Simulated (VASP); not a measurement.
# Sn2IO3 (a cell with a defect) in VASP: notebook

Runs on Sn2IO3 (a cell with a defect). Level: PBEsol. Tasks: single point.

All numbers are computed with VASP 6.6.1; they aren't measurements. Logs are shortened: lines on timing, memory, paths and dates and some standing lists are left out, and cuts for length are marked.

## (1) The cell of the first run

The cell holds a defect, 12 atoms: a = 4.769 Å, b = 4.769 Å, c = 6.424 Å, α = 90.00°, β = 90.00°, γ = 90.00°.

## (2) Single point, PBEsol

The input, INCAR:

```
PREC     = Accurate       # precision mode
ENCUT    = 520            # plane-wave cutoff, eV
EDIFF    = 1E-6           # SCF threshold, eV
ISMEAR   = -1             # smearing method
SIGMA    = 0.05           # smearing width, eV
LREAL    = F              # projectors in reciprocal space
LASPH    = T              # aspherical terms in the spheres
NELM     = 120            # most SCF steps
ALGO     = Normal         # electronic algorithm
ISIF     = 2              # what is computed and relaxed
LWAVE    = F              # write WAVECAR
LCHARG   = F              # write CHGCAR
GGA      = PS             # functional
NBANDS   = 65             # bands
GGA_COMPAT= F
```

The input, KPOINTS:

```
Automatic mesh
0
Gamma
  2 2 2
  0.5 0.5 0.5
```

The input, POSCAR:

```
Sn2IO3
1.0
    4.7690460000      0.0000000000      0.0000000000
    0.0000000000      4.7690460000      0.0000000000
    0.0000000000      0.0000000000      6.4242020000
Sn O I
4 6 2
Direct
    0.9851050000      0.0055690000      0.0024930000
    0.9921940000      0.0014620000      0.4955260000
    0.4944040000      0.4994900000      0.2461690000
    0.5042400000      0.5049190000      0.7563700000
    0.3126320000      0.2962710000      0.0009120000
    0.6872240000      0.7003330000      0.9978950000
    0.2128160000      0.8152620000      0.2506150000
    0.1959430000      0.8156800000      0.7516780000
    0.8042250000      0.1922060000      0.2498040000
    0.7953610000      0.2071560000      0.7497050000
    0.2997170000      0.3125780000      0.5021770000
    0.6906040000      0.6831600000      0.4991600000
```

Potentials or basis: VASP PAW PBE potentials, release 64 (Sn_d, O, I).

Started as:

```sh
cat potpaw_PBE.64/Sn_d/POTCAR potpaw_PBE.64/O/POTCAR potpaw_PBE.64/I/POTCAR > POTCAR
mpirun -np 1 vasp_std > vasp.out
```

OUTCAR:

```text
PREC = Accurate
   ENCUT = 520
   EDIFF = 1E-6
   ISMEAR = -1
   LREAL = F
   LASPH = T
   NELM = 120
   ISIF = 2
   GGA = PS

 ion  position               nearest neighbor table
   1  0.985  0.006  0.002-   9 2.02   6 2.03   5 2.09  10 2.09   8 2.10   7 2.13   2 3.17   2 3.26
                             4 3.66   4 3.67   3 3.67   3 3.71   3 3.73
   2  0.992  0.001  0.496-   9 2.03  11 2.09   7 2.09  12 2.09   8 2.11  10 2.12   1 3.17   1 3.26
                            12 3.56  11 3.60  11 3.62  12 3.66   4 3.72   3 3.72   3 3.73   3 3.73
   3  0.494  0.499  0.246-   7 2.02   5 2.04  12 2.07   6 2.08   9 2.08  11 2.09   4 3.15   4 3.28
                             1 3.67   1 3.71   2 3.72   1 3.73   2 3.73   2 3.73   2 3.75
   4  0.504  0.505  0.756-  10 1.99   6 2.01  12 2.06   5 2.07   8 2.09  11 2.11   3 3.15   3 3.28
                             1 3.66   1 3.67   2 3.72   2 3.74
   5  0.313  0.296  0.001-   3 2.04   4 2.07   1 2.09
   6  0.687  0.700  0.998-   4 2.01   1 2.03   3 2.08
   7  0.213  0.815  0.251-   3 2.02   2 2.09   1 2.13
   8  0.196  0.816  0.752-   4 2.09   1 2.10   2 2.11
   9  0.804  0.192  0.250-   1 2.02   2 2.03   3 2.08
  10  0.795  0.207  0.750-   4 1.99   1 2.09   2 2.12
  11  0.300  0.313  0.502-   2 2.09   3 2.09   4 2.11  12 2.57  12 3.40  12 3.53   2 3.60   2 3.62

  12  0.691  0.683  0.499-   4 2.06   3 2.07   2 2.09  11 2.57  11 3.40  11 3.53   2 3.56   2 3.66

  LATTYP: Found a simple tetragonal cell.
 ALAT       =     4.7690460000
 C/A-ratio  =     1.3470622846

  Lattice vectors:

 A1 = (   4.7690460000,   0.0000000000,   0.0000000000)
 A2 = (   0.0000000000,   4.7690460000,   0.0000000000)
 A3 = (   0.0000000000,   0.0000000000,   6.4242020000)

Analysis of symmetry for initial positions (statically):
=====================================================================
 Subroutine PRICEL returns:
 Original cell was already a primitive cell.

 Routine SETGRP: Setting up the symmetry group for a
 simple tetragonal supercell.

 Subroutine GETGRP returns: Found  1 space group operations
 (whereof  1 operations were pure point group operations)
 out of a pool of 16 trial point group operations.

The static configuration has the point symmetry C_1 .

Analysis of symmetry for dynamics (positions and initial velocities):
=====================================================================
 Subroutine PRICEL returns:
 Original cell was already a primitive cell.

 Routine SETGRP: Setting up the symmetry group for a
 simple tetragonal supercell.

 Subroutine GETGRP returns: Found  1 space group operations
 (whereof  1 operations were pure point group operations)
 out of a pool of 16 trial point group operations.

The dynamic configuration has the point symmetry C_1 .

 Subroutine INISYM returns: Found  1 space group operations
 (whereof  1 operations are pure point group operations),
 and found     1 'primitive' translations

----------------------------------------------------------------------------------------

                                     Primitive cell

  volume of cell :     146.1108

  direct lattice vectors                    reciprocal lattice vectors
     4.769046000  0.000000000  0.000000000     0.209685543  0.000000000  0.000000000
     0.000000000  4.769046000  0.000000000     0.000000000  0.209685543  0.000000000
     0.000000000  0.000000000  6.424202000     0.000000000  0.000000000  0.155661357

  length of vectors
     4.769046000  4.769046000  6.424202000     0.209685543  0.209685543  0.155661357

  position of ions in fractional coordinates (direct lattice)
     0.985105000  0.005569000  0.002493000
     0.992194000  0.001462000  0.495526000
     0.494404000  0.499490000  0.246169000
     0.504240000  0.504919000  0.756370000
     0.312632000  0.296271000  0.000912000
     0.687224000  0.700333000  0.997895000
     0.212816000  0.815262000  0.250615000
     0.195943000  0.815680000  0.751678000
     0.804225000  0.192206000  0.249804000
     0.795361000  0.207156000  0.749705000
     0.299717000  0.312578000  0.502177000
     0.690604000  0.683160000  0.499160000

  ion indices of the primitive-cell ions
   primitive index   ion index
                 1           1
                 2           2
                 3           3
                 4           4
                 5           5
                 6           6
                 7           7
                 8           8
                 9           9
                10          10
                11          11
                12          12

----------------------------------------------------------------------------------------

 KPOINTS: Automatic mesh

Automatic generation of k-mesh.
 Grid dimensions read from file:
 generate k-points for:    2    2    2

 Generating k-lattice:

  Cartesian coordinates                     Fractional coordinates (reciprocal lattice)
     0.104842771  0.000000000  0.000000000     0.500000000  0.000000000  0.000000000
     0.000000000  0.104842771  0.000000000     0.000000000  0.500000000  0.000000000
     0.000000000  0.000000000  0.077830678     0.000000000  0.000000000  0.500000000

  Length of vectors
     0.104842771  0.104842771  0.077830678

  Shift w.r.t. Gamma in fractional coordinates (k-lattice)
     0.500000000  0.500000000  0.500000000

 Subroutine IBZKPT returns following result:
 ===========================================

 Found      4 irreducible k-points:

 Following reciprocal coordinates:
            Coordinates               Weight
  0.250000  0.250000  0.250000      2.000000
 -0.250000  0.250000  0.250000      2.000000
 -0.250000 -0.250000  0.250000      2.000000
  0.250000 -0.250000  0.250000      2.000000
   k-points           NKPTS =      4   k-points in BZ     NKDIM =      4   number of bands    NBANDS=     65
   number of dos      NEDOS =    301   number of ions     NIONS =     12
   total plane-waves  NPLWV =  62208
   dimension x,y,z NGX =    36 NGY =   36 NGZ =   48
   dimension x,y,z NGXF=    72 NGYF=   72 NGZF=   96
   ions per type =               4   6   2
   NGX,Y,Z   is equivalent  to a cutoff of  12.55, 12.55, 12.42 a.u.
   NGXF,Y,Z  is equivalent  to a cutoff of  25.10, 25.10, 24.84 a.u.
 SYSTEM =  unknown system
   PREC   = accura    normal or accurate (medium, high low for compatibility)
   ISTART =      0    job   : 0-new  1-cont  2-samecut
   ICHARG =      2    charge: 1-file 2-atom 10-const
   ISPIN  =      1    spin polarized calculation?
   LNONCOLLINEAR =      F non collinear calculations
   LSORBIT =      F    spin-orbit coupling
   LASPH  =      T    aspherical Exc in radial PAW
   ENCUT  =  520.0 eV  38.22 Ry    6.18 a.u.   8.87  8.87 11.94*2*pi/ulx,y,z
   NELM   =    120;   NELMIN=  2; NELMDL= -5     # of ELM steps
   EDIFF  = 0.1E-05   stopping-criterion for ELM
   LREAL  =      F    real-space projection
   EDIFFG = 0.1E-04   stopping-criterion for IOM
   NSW    =      0    number of steps for IOM
   IBRION =     -1    ionic relax: 0-MD 1-quasi-New 2-CG
   NFREE  =      0    steps in history (QN), initial steepest desc. (CG)
   ISIF   =      2    stress and relaxation
   ISYM   =      2    0-nonsym 1-usesym 2-fastsym
   POTIM  = 0.5000    time-step for ionic-motion
   TEBEG  =    0.0;   TEEND  =   0.0 temperature during run
   PSTRESS=    0.0 pullay stress
   NELECT =     106.0000    total number of electrons
   NUPDOWN=      -1.0000    fix difference up-down
   EMIN   =  10.00;   EMAX   =-10.00  energy-range for DOS
   EFERMI =   0.00;   METHOD = LEGACY
   ISMEAR =    -1;   SIGMA  =   0.05  broadening in eV -4-tet -1-fermi 0-gaus
   EFERMI_NEDOS =   21; number of points for ismear=-14 and -15
   IALGO  =     38    algorithm
   IMIX   =      4    mixing-type and parameters
     AMIX     =   0.40;   BMIX     =  1.00
     AMIX_MAG =   1.60;   BMIX_MAG =  1.00
  volume/ion in A,a.u.               =      12.18        82.17
  Fermi-wavevector in a.u.,A,eV,Ry     =   1.471011  2.779809 29.441302  2.163875
  Thomas-Fermi vector in A             =   2.586199
   LORBIT       =      0    0 simple, 1 ext, 2 COOP (PROOUT), +10 PAW based schemes
   GGA     = PS    functional components
   LHFCALC =     F    Hartree Fock is set to
   AEXX    =    0.0000 exact exchange contribution
   IVDW    =     0    specifies the selected vdW correction
   LEPSILON=     F    determine dielectric tensor
   LRPA    =     F    only Hartree local field effects (RPA)
 non-spin polarized calculation
  energy-cutoff  :      520.00
  volume of cell :      146.11
 maximum number of plane-waves:      3933
   NGX = 17   NGY = 17   NGZ = 23

 number of electron     105.9999976 magnetization

 Free energy of the ion-electron system (eV)
  ---------------------------------------------------
  ext. energy  EPLUGINS =         0.00000000
  ---------------------------------------------------
  free energy    TOTEN  =       -27.73668673 eV

  energy without entropy =      -27.69152552  energy(sigma->0) =      -27.71410612

 E-fermi :  13.7537     XC(G=0): -12.2831

 val. band max:       13.6845542682   @ k =  -0.2500   0.2500   0.2500
 cond. band min:      13.8303277616   @ k =  -0.2500  -0.2500   0.2500
 fundamental gap:      0.1457734934
 Fermi energy:        13.7536816150

 k-point     1 :       0.2500    0.2500    0.2500
  band No.  band energies     occupation
      1     -12.9626      2.00000
      2     -12.5685      2.00000
      3     -12.2674      2.00000
      4     -12.0499      2.00000
      5     -11.6395      2.00000
      6     -11.4355      2.00000
[... 57 lines left out ...]
     64      18.9755      0.00000
     65      19.3259      0.00000

 k-point     2 :      -0.2500    0.2500    0.2500
  band No.  band energies     occupation
      1     -12.8561      2.00000
      2     -12.6192      2.00000
      3     -12.3526      2.00000
      4     -12.0938      2.00000
      5     -11.6768      2.00000
      6     -11.4431      2.00000
[... 57 lines left out ...]
     64      19.5373      0.00000
     65      19.8495      0.00000

 k-point     3 :      -0.2500   -0.2500    0.2500
  band No.  band energies     occupation
      1     -12.9622      2.00000
      2     -12.5695      2.00000
      3     -12.2665      2.00000
      4     -12.0498      2.00000
      5     -11.6398      2.00000
      6     -11.4363      2.00000
[... 57 lines left out ...]
     64      19.0495      0.00000
     65      19.4204      0.00000

 k-point     4 :       0.2500   -0.2500    0.2500
  band No.  band energies     occupation
      1     -12.8563      2.00000
      2     -12.6191      2.00000
      3     -12.3521      2.00000
      4     -12.0939      2.00000
      5     -11.6759      2.00000
      6     -11.4438      2.00000
[... 57 lines left out ...]
     64      19.7200      0.00000
     65      19.8513      0.00000

------------------------ aborting loop because EDIFF is reached ----------------------------------------

  FORCE on cell =-STRESS in cart. coord.  units (eV):
  Direction    XX          YY          ZZ          XY          YZ          ZX
  --------------------------------------------------------------------------------------
  -------------------------------------------------------------------------------------
  Total      105.8319345    104.7453890    132.8092937     76.9079495     -0.7309733      0.0075233
  in kB     1160.4998965   1148.5853837   1456.3200821    843.3339879     -8.0154864      0.0824966
  external PRESSURE =    1255.1351208 kB  Pullay stress =       0.0000000 kB

 VOLUME and BASIS-vectors are now :
 -----------------------------------------------------------------------------
  energy-cutoff  :      520.00
  volume of cell :      146.11
      direct lattice vectors                 reciprocal lattice vectors
     4.769046000  0.000000000  0.000000000     0.209685543  0.000000000  0.000000000
     0.000000000  4.769046000  0.000000000     0.000000000  0.209685543  0.000000000
     0.000000000  0.000000000  6.424202000     0.000000000  0.000000000  0.155661357

 POSITION                                       TOTAL-FORCE (eV/Angst)
 -----------------------------------------------------------------------------------
      4.69801      0.02656      0.01602         1.102998     -0.173856     -0.881967
      4.73182      0.00697      3.18336        -0.112178     -0.357795      0.350593
      2.35784      2.38209      1.58144        -0.651451     -0.733474    -31.946244
      2.40474      2.40798      4.85907        -2.206508     -0.653960     31.177313
      1.49096      1.41293      0.00586        -0.505833     -0.069043     -0.138782
      3.27740      3.33992      6.41068         0.548586      0.200258      0.587496
      1.01493      3.88802      1.61000        -0.745297      0.320595     -1.284981
      0.93446      3.89002      4.82893        -0.048553     -0.208455      1.053931
      3.83539      0.91664      1.60479        -0.656713      0.718951     -1.283618
      3.79311      0.98794      4.81626         0.781889     -0.871094      1.236156
      1.42936      1.49070      3.22609        -7.691102     -6.881543      1.888289
      3.29352      3.25802      3.20670        10.184161      8.709417     -0.758187
 -----------------------------------------------------------------------------------
    total drift:                                0.000388     -0.000715      0.000270

  FREE ENERGIE OF THE ION-ELECTRON SYSTEM (eV)
  ---------------------------------------------------
  free  energy   TOTEN  =       -27.7366867270 eV

  energy  without entropy=      -27.6915255171  energy(sigma->0) =      -27.71410612
```

Wall time 52 s (1 thread of Intel Xeon 8481C, shared host); peak memory 0.25 GiB.

What came out:

```yaml
Free_energy: -27.7367 eV
Pressure: 125.5 GPa
Largest_force: 31.961 eV/Å
Band_gap_on_the_k_mesh: zero (bands 53 and 54 overlap by 0.18 eV)
```

Forces on the atoms (eV/Å):
```
Sn    1.103  -0.174  -0.882
Sn   -0.112  -0.358   0.351
Sn   -0.651  -0.733 -31.946
Sn   -2.207  -0.654  31.177
O    -0.506  -0.069  -0.139
O     0.549   0.200   0.587
O    -0.745   0.321  -1.285
O    -0.049  -0.208   1.054
O    -0.657   0.719  -1.284
O     0.782  -0.871   1.236
I    -7.691  -6.882   1.888
I    10.184   8.709  -0.758
```

Caveat: the k points lie up to 0.66 Å⁻¹ apart; the PAW data sets were made with another functional, which shifts forces and pressure a little; spin-orbit coupling is left out, which moves the levels of the heavy elements.

[end of part 1 of 2]

The gap in the log of VASP goes by the Fermi energy; the results here count the filled bands.